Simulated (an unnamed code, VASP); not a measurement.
## HRh8 in VASP and in the unnamed code

```
Rh H
1.0
     0.00000    3.85890    3.85890
     3.85890    0.00000    3.85890
     3.85890    3.85890    0.00000
Rh H
8 1
Cartesian
  0.0000 0.0000 0.0000
  1.9295 1.9295 -0.0274
  1.9295 -0.0274 1.9295
  3.8863 1.9295 1.9295
  -0.0274 1.9295 1.9295
  1.9295 3.8863 1.9295
  1.9295 1.9295 3.8863
  3.8589 3.8589 3.8589
  1.9295 1.9295 1.9295
```

Alike in both runs: functional PBE; k mesh 8 × 8 × 8; occupations gaussian, width 0.1 eV; no spin polarisation.

The unnamed code relaxed the structure, and its values are those at the end. VASP's run is a single point on that final structure, the one shown.

|  | VASP | unnamed code |
| --- | --- | --- |
| version | VASP 6.6.1 | unnamed code |
| potentials or method | VASP PAW PBE potentials, release 64 (Rh_pv, H) | scalar-relativistic, plane waves, PAW |
| plane-wave cutoff (eV) | 520 | 420 |
| valence electrons in the cell | 121 | 137 |

```tsv
	VASP	unnamed code	unnamed code less VASP
gap on the k mesh at the Fermi level (eV)	none	none	-
pressure (GPa)	0.0	0.0	-0.02
```

A gap of «none» marks a metal or a gap that the smearing closes. The functional is the same, so the differences come from potentials, cutoffs and numerics. VASP's potentials hold 121 valence electrons a cell and the unnamed code's 137, so a difference there can come from the potentials and not from the codes.

Run times:

|  | VASP | unnamed code |
| --- | --- | --- |
| wall time | not given | 28 s |
| run on | 1 core | 2 threads |
| processor | Intel Xeon 6975P-C (Granite Rapids) | Arm Neoverse V2 |
| launch command | `mpirun -np 1 vasp_std > vasp.out` | `dft run input.yaml --threads 2 --pin off --max-ram 5120MiB --backend cpu --events-out ev --progress --plain --runs-dir out` |

Each time is that of a single run on a host shared with other jobs, which can slow it. The unnamed code's time covers its whole relaxation, of 4 steps. The unnamed code was a development build.
